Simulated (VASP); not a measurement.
# ZnS (P6_3mc) in VASP: notebook

The runs below take ZnS through single point, with r2SCAN.

All numbers are computed with VASP 6.6.1; they aren't measurements. Logs are shortened: lines on timing, memory, paths and dates and some standing lists are left out, and cuts for length are marked.

## Step 1: The cell of the first run

The structure is hexagonal, space group P6_3mc (No. 186). The conventional cell has a = 3.769 Å, b = 3.769 Å, c = 6.184 Å, α = 90.00°, β = 90.00°, γ = 120.00°. Within 3.1 Å of Zn (site symmetry 3m) lie 4 S at 2.31 Å. Within 3.1 Å of S (site symmetry 3m) lie 4 Zn at 2.31 Å.

## Step 2: Single point, r2SCAN

Contents of POSCAR:

```
ZnS
1.0
    3.7693440331      0.0000000000      0.0000000000
   -1.8846720165      3.2643476883      0.0000000000
    0.0000000000      0.0000000000      6.1835277994
Zn S
2 2
Direct
    0.3333333333      0.6666666667      0.0004599336
    0.6666666667      0.3333333333      0.5004599336
    0.3333333333      0.6666666667      0.3745400664
    0.6666666667      0.3333333333      0.8745400664
```

Contents of INCAR.step1:

```
ALGO = Normal
EDIFF = 1E-5
ENCUT = 550
GGA = PE
GGA_COMPAT = F
ISMEAR = 0
LASPH = T
LCHARG = F
LREAL = F
LWAVE = T
NBANDS = 26
NELM = 120
PREC = Accurate
SIGMA = 0.01
```

Contents of INCAR.step2:

```
ALGO = Normal
EDIFF = 1E-6
ENCUT = 550
GGA_COMPAT = F
ISIF = 2
ISMEAR = 0
ISTART = 1
LASPH = T
LCHARG = T
LELF = T
LMIXTAU = T
LREAL = F
LVHAR = T
LWAVE = F
METAGGA = R2SCAN
NBANDS = 26
NELM = 120
PREC = Accurate
SIGMA = 0.01
```

Contents of KPOINTS:

```
k-points
0
Gamma
  6 6 4
```

Potentials or basis: VASP PAW PBE potentials, release 64 (Zn, S).

Launch:

```console
> cat potpaw_PBE.64/Zn/POTCAR potpaw_PBE.64/S/POTCAR > POTCAR
> cp INCAR.step1 INCAR
> mpirun -np 1 vasp_std > vasp.out
> cp INCAR.step2 INCAR
> mpirun -np 1 vasp_std > vasp.out
```

OUTCAR:

```text
EDIFF = 1E-6
   ENCUT = 550
   ISIF = 2
   ISMEAR = 0
   ISTART = 1
   LASPH = T
   LREAL = F
   METAGGA = R2SCAN
   NELM = 120
   PREC = Accurate

 ion  position               nearest neighbor table
   1  0.333  0.667  0.000-   4 2.31   4 2.31   4 2.31   3 2.31
   2  0.667  0.333  0.500-   3 2.31   3 2.31   3 2.31   4 2.31
   3  0.333  0.667  0.375-   2 2.31   2 2.31   2 2.31   1 2.31
   4  0.667  0.333  0.875-   1 2.31   1 2.31   1 2.31   2 2.31

  LATTYP: Found a hexagonal cell.
 ALAT       =     3.7693440331
 C/A-ratio  =     1.6404784878

  Lattice vectors:

 A1 = (   3.7693440331,   0.0000000000,   0.0000000000)
 A2 = (  -1.8846720165,   3.2643476883,   0.0000000000)
 A3 = (   0.0000000000,   0.0000000000,   6.1835277994)

Analysis of symmetry for initial positions (statically):
=====================================================================
 Subroutine PRICEL returns:
 Original cell was already a primitive cell.

 Routine SETGRP: Setting up the symmetry group for a
 hexagonal supercell.

 Subroutine GETGRP returns: Found 12 space group operations
 (whereof  6 operations were pure point group operations)
 out of a pool of 24 trial point group operations.

The static configuration has the point symmetry C_3v.
 The point group associated with its full space group is C_6v.

Analysis of symmetry for dynamics (positions and initial velocities):
=====================================================================
 Subroutine PRICEL returns:
 Original cell was already a primitive cell.

 Routine SETGRP: Setting up the symmetry group for a
 hexagonal supercell.

 Subroutine GETGRP returns: Found 12 space group operations
 (whereof  6 operations were pure point group operations)
 out of a pool of 24 trial point group operations.

The dynamic configuration has the point symmetry C_3v.
 The point group associated with its full space group is C_6v.

 Subroutine INISYM returns: Found 12 space group operations
 (whereof  6 operations are pure point group operations),
 and found     1 'primitive' translations

----------------------------------------------------------------------------------------

                                     Primitive cell

  volume of cell :      76.0849

  direct lattice vectors                    reciprocal lattice vectors
     3.769344033  0.000000000  0.000000000     0.265298150  0.153169959  0.000000000
    -1.884672016  3.264347688  0.000000000     0.000000000  0.306339917  0.000000000
     0.000000000  0.000000000  6.183527799     0.000000000  0.000000000  0.161719981

  length of vectors
     3.769344033  3.769344033  6.183527799     0.306339917  0.306339917  0.161719981

  position of ions in fractional coordinates (direct lattice)
     0.333333333  0.666666667  0.000459934
     0.666666667  0.333333333  0.500459934
     0.333333333  0.666666667  0.374540066
     0.666666667  0.333333333  0.874540066

  ion indices of the primitive-cell ions
   primitive index   ion index
                 1           1
                 2           2
                 3           3
                 4           4

----------------------------------------------------------------------------------------

 KPOINTS: k-points

Automatic generation of k-mesh.
 Grid dimensions read from file:
 generate k-points for:    6    6    4

 Generating k-lattice:

  Cartesian coordinates                     Fractional coordinates (reciprocal lattice)
     0.044216358  0.025528326  0.000000000     0.166666667  0.000000000  0.000000000
     0.000000000  0.051056653  0.000000000     0.000000000  0.166666667  0.000000000
     0.000000000  0.000000000  0.040429995     0.000000000  0.000000000  0.250000000

  Length of vectors
     0.051056653  0.051056653  0.040429995

  Shift w.r.t. Gamma in fractional coordinates (k-lattice)
     0.000000000  0.000000000  0.000000000

 Subroutine IBZKPT returns following result:
 ===========================================

 Found     21 irreducible k-points:

 Following reciprocal coordinates:
            Coordinates               Weight
  0.000000  0.000000  0.000000      1.000000
  0.166667  0.000000  0.000000      6.000000
  0.333333  0.000000  0.000000      6.000000
  0.500000  0.000000  0.000000      3.000000
  0.166667  0.166667  0.000000      6.000000
  0.333333  0.166667  0.000000     12.000000
[... 13 lines left out ...]
  0.333333  0.166667  0.500000     12.000000
  0.333333  0.333333  0.500000      2.000000
   k-points           NKPTS =     21   k-points in BZ     NKDIM =     21   number of bands    NBANDS=     26
   number of dos      NEDOS =    301   number of ions     NIONS =      4
   total plane-waves  NPLWV =  43200
   dimension x,y,z NGX =    30 NGY =   30 NGZ =   48
   dimension x,y,z NGXF=    60 NGYF=   60 NGZF=   96
   ions per type =               2   2
   NGX,Y,Z   is equivalent  to a cutoff of  13.23, 13.23, 12.90 a.u.
   NGXF,Y,Z  is equivalent  to a cutoff of  26.46, 26.46, 25.81 a.u.
 SYSTEM =  unknown system
   PREC   = accura    normal or accurate (medium, high low for compatibility)
   ISTART =      1    job   : 0-new  1-cont  2-samecut
   ICHARG =      0    charge: 1-file 2-atom 10-const
   ISPIN  =      1    spin polarized calculation?
   LNONCOLLINEAR =      F non collinear calculations
   LSORBIT =      F    spin-orbit coupling
   LASPH  =      T    aspherical Exc in radial PAW
   ENCUT  =  550.0 eV  40.42 Ry    6.36 a.u.   7.21  7.21 11.82*2*pi/ulx,y,z
   NELM   =    120;   NELMIN=  2; NELMDL=  0     # of ELM steps
   EDIFF  = 0.1E-05   stopping-criterion for ELM
   LREAL  =      F    real-space projection
   EDIFFG = 0.1E-04   stopping-criterion for IOM
   NSW    =      0    number of steps for IOM
   IBRION =     -1    ionic relax: 0-MD 1-quasi-New 2-CG
   NFREE  =      0    steps in history (QN), initial steepest desc. (CG)
   ISIF   =      2    stress and relaxation
   ISYM   =      2    0-nonsym 1-usesym 2-fastsym
   POTIM  = 0.5000    time-step for ionic-motion
   TEBEG  =    0.0;   TEEND  =   0.0 temperature during run
   PSTRESS=    0.0 pullay stress
   NELECT =      36.0000    total number of electrons
   NUPDOWN=      -1.0000    fix difference up-down
   EMIN   =  10.00;   EMAX   =-10.00  energy-range for DOS
   EFERMI =   0.00;   METHOD = LEGACY
   ISMEAR =     0;   SIGMA  =   0.01  broadening in eV -4-tet -1-fermi 0-gaus
   EFERMI_NEDOS =   21; number of points for ismear=-14 and -15
   IALGO  =     38    algorithm
   IMIX   =      4    mixing-type and parameters
     AMIX     =   0.40;   BMIX     =  1.00
     AMIX_MAG =   1.60;   BMIX_MAG =  1.00
  volume/ion in A,a.u.               =      19.02       128.36
  Fermi-wavevector in a.u.,A,eV,Ry     =   1.275683  2.410692 22.141680  1.627368
  Thomas-Fermi vector in A             =   2.408382
   LORBIT       =      0    0 simple, 1 ext, 2 COOP (PROOUT), +10 PAW based schemes
   METAGGA = R2SCAN    functional components
   LHFCALC =     F    Hartree Fock is set to
   AEXX    =    0.0000 exact exchange contribution
   IVDW    =     0    specifies the selected vdW correction
   LEPSILON=     F    determine dielectric tensor
   LRPA    =     F    only Hartree local field effects (RPA)
 non-spin polarized calculation
 Gauss-broadening in eV      SIGMA  =   0.01
  energy-cutoff  :      550.00
  volume of cell :       76.08
 maximum number of plane-waves:      2246
 NGX is ok and might be reduce to    30

 number of electron      35.9999978 magnetization

 Free energy of the ion-electron system (eV)
  ---------------------------------------------------
  ext. energy  EPLUGINS =         0.00000000
  ---------------------------------------------------
  free energy    TOTEN  =       -37.70305255 eV

  energy without entropy =      -37.70305255  energy(sigma->0) =      -37.70305255

 E-fermi :   2.2900     XC(G=0): -10.4629

 val. band max:        2.2024507500   @ k =   0.0000   0.0000   0.0000
 cond. band min:       5.1324846379   @ k =   0.0000   0.0000   0.0000
 fundamental gap:      2.9300338879
 Fermi energy:         2.2900078738

 k-point     1 :       0.0000    0.0000    0.0000
  band No.  band energies     occupation
      1     -11.7702      2.00000
      2     -10.7519      2.00000
      3      -4.4601      2.00000
      4      -4.4418      2.00000
      5      -4.4418      2.00000
      6      -4.3451      2.00000
[... 18 lines left out ...]
     25      10.4506      0.00000
     26      12.2243      0.00000

 k-point     2 :       0.1667    0.0000    0.0000
  band No.  band energies     occupation
      1     -11.5721      2.00000
      2     -10.6439      2.00000
      3      -4.4579      2.00000
      4      -4.4180      2.00000
      5      -4.4033      2.00000
      6      -4.3195      2.00000
[... 18 lines left out ...]
     25      10.9724      0.00000
     26      11.3283      0.00000

 k-point     3 :       0.3333    0.0000    0.0000
  band No.  band energies     occupation
      1     -11.0955      2.00000
      2     -10.4508      2.00000
      3      -4.4493      2.00000
      4      -4.3502      2.00000
      5      -4.3419      2.00000
      6      -4.1828      2.00000
[... 18 lines left out ...]
     25      11.4828      0.00000
     26      12.7573      0.00000

 k-point     4 :       0.5000    0.0000    0.0000
  band No.  band energies     occupation
      1     -10.7647      2.00000
      2     -10.4113      2.00000
      3      -4.4314      2.00000
      4      -4.3214      2.00000
      5      -4.1885      2.00000
      6      -4.1566      2.00000
[... 18 lines left out ...]
     25      11.9060      0.00000
     26      14.5638      0.00000
[... 409 lines left out ...]
      1     -10.8777      2.00000
      2     -10.8777      2.00000
      3      -4.4342      2.00000
      4      -4.4342      2.00000
      5      -4.3031      2.00000
      6      -4.3031      2.00000
[... 18 lines left out ...]
     25      11.1787      0.00000
     26      11.1787      0.00000

 k-point    20 :       0.3333    0.1667    0.5000
  band No.  band energies     occupation
      1     -10.5832      2.00000
      2     -10.5832      2.00000
      3      -4.3859      2.00000
      4      -4.3859      2.00000
      5      -4.2274      2.00000
      6      -4.2274      2.00000
[... 18 lines left out ...]
     25      11.9995      0.00000
     26      11.9995      0.00000

 k-point    21 :       0.3333    0.3333    0.5000
  band No.  band energies     occupation
      1     -10.4821      2.00000
      2     -10.4821      2.00000
      3      -4.3011      2.00000
      4      -4.3011      2.00000
      5      -4.2602      2.00000
      6      -4.2602      2.00000
[... 18 lines left out ...]
     25      12.4642      0.00000
     26      12.4642      0.00000

------------------------ aborting loop because EDIFF is reached ----------------------------------------

  FORCE on cell =-STRESS in cart. coord.  units (eV):
  Direction    XX          YY          ZZ          XY          YZ          ZX
  --------------------------------------------------------------------------------------
  -------------------------------------------------------------------------------------
  Total        1.1727710      1.1727710      1.2185960      0.0000000      0.0000000      0.0000000
  in kB       24.6959258     24.6959258     25.6608971      0.0000000      0.0000000      0.0000000
  external PRESSURE =      25.0175829 kB  Pullay stress =       0.0000000 kB

 VOLUME and BASIS-vectors are now :
 -----------------------------------------------------------------------------
  energy-cutoff  :      550.00
  volume of cell :       76.08
      direct lattice vectors                 reciprocal lattice vectors
     3.769344033  0.000000000  0.000000000     0.265298150  0.153169959  0.000000000
    -1.884672016  3.264347688  0.000000000     0.000000000  0.306339917  0.000000000
     0.000000000  0.000000000  6.183527799     0.000000000  0.000000000  0.161719981

 POSITION                                       TOTAL-FORCE (eV/Angst)
 -----------------------------------------------------------------------------------
     -0.00000      2.17623      0.00284         0.000000      0.000000     -0.001175
      1.88467      1.08812      3.09461         0.000000      0.000000     -0.001175
     -0.00000      2.17623      2.31598         0.000000      0.000000      0.001175
      1.88467      1.08812      5.40774        -0.000000      0.000000      0.001175
 -----------------------------------------------------------------------------------
    total drift:                               -0.000000     -0.000000      0.000102

  FREE ENERGIE OF THE ION-ELECTRON SYSTEM (eV)
  ---------------------------------------------------
  free  energy   TOTEN  =       -37.7030525485 eV

  energy  without entropy=      -37.7030525485  energy(sigma->0) =      -37.70305255
```

Wall time 2.5 min (1 thread of Intel Xeon (Emerald Rapids), shared host); peak memory 0.22 GiB.

What came out:

```yaml
Free_energy: -37.7031 eV
Pressure: 2.5 GPa
Band_gap_on_the_k_mesh: 2.93 eV
```

Stress tensor (GPa, compression positive):
```
2.47 0.00 0.00
0.00 2.47 0.00
0.00 0.00 2.57
```

Levels at points of the mesh, in eV from the valence-band top:
```csv
k point,band 15,band 16,band 17,band 18,band 19,band 20,band 21,band 22
"(0.00, 0.00, 0.00)",-0.97,-0.09,0.00,0.00,2.93,3.67,6.77,6.77
"(0.50, 0.00, 0.00)",-3.50,-2.42,-1.82,-0.96,4.01,4.85,5.42,7.35
"(0.00, 0.00, 0.50)",-0.51,-0.51,-0.51,-0.51,4.20,4.20,7.24,7.24
"(0.50, 0.00, 0.50)",-1.76,-1.76,-1.74,-1.74,3.96,3.96,5.64,5.64
```

Caveat: the PAW data sets were made with another functional, which shifts forces and pressure a little.

(Part 1 of 2 ends here.)
